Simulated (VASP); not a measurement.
Here is a VASP 6.6.1 calculation.

INCAR

```
ALGO = Normal ; EDIFF = 1E-6
ENCUT = 520 ; GGA = PE
ISIF = 2 ; ISMEAR = 0
LASPH = T ; LCHARG = F
LREAL = F ; LWAVE = F
NBANDS = 27 ; NELM = 100
PREC = Accurate ; SIGMA = 0.1
```

File KPOINTS:

```
k-points
0
Gamma
  18 18 6
```

File POSCAR:

```
NbTe
1.0
    3.4238610304      0.0000000000      0.0000000000
   -1.7119305152      2.9651506313      0.0000000000
    0.0000000000      0.0000000000      9.4383204731
Nb Te
2 2
Direct
    0.3333333333      0.6666666667      0.0420735553
    0.6666666667      0.3333333333      0.5420735553
    0.3333333333      0.6666666667      0.3400264447
    0.6666666667      0.3333333333      0.8400264447
```

Potentials or basis: VASP PAW PBE potentials, release 64 (Nb_sv, Te).

Command:

```sh
$ cat potpaw_PBE.64/Nb_sv/POTCAR potpaw_PBE.64/Te/POTCAR > POTCAR
$ mpirun -np 1 vasp_std > vasp.out
```

Q: Predict the pressure.

A: -0.2 GPa.

Q: Predict the band gap on the k mesh.

A: Zero (bands 19 and 20 overlap by 1.14 eV).

Q: What does it give for the largest force?

A: 0.011 eV/Å.

Forces on the atoms (eV/Å):
```
Nb   0.000  0.000 -0.011
Nb   0.000  0.000 -0.011
Te   0.000  0.000  0.011
Te   0.000  0.000  0.011
```

Caveat: spin-orbit coupling is left out, which moves the levels of the heavy elements.

Timing: the PBE single point behind this (4 atoms in its input) took 4.6 min on one MPI rank of AMD EPYC 9R45 (Zen 5). The host was shared, so the time is rough.
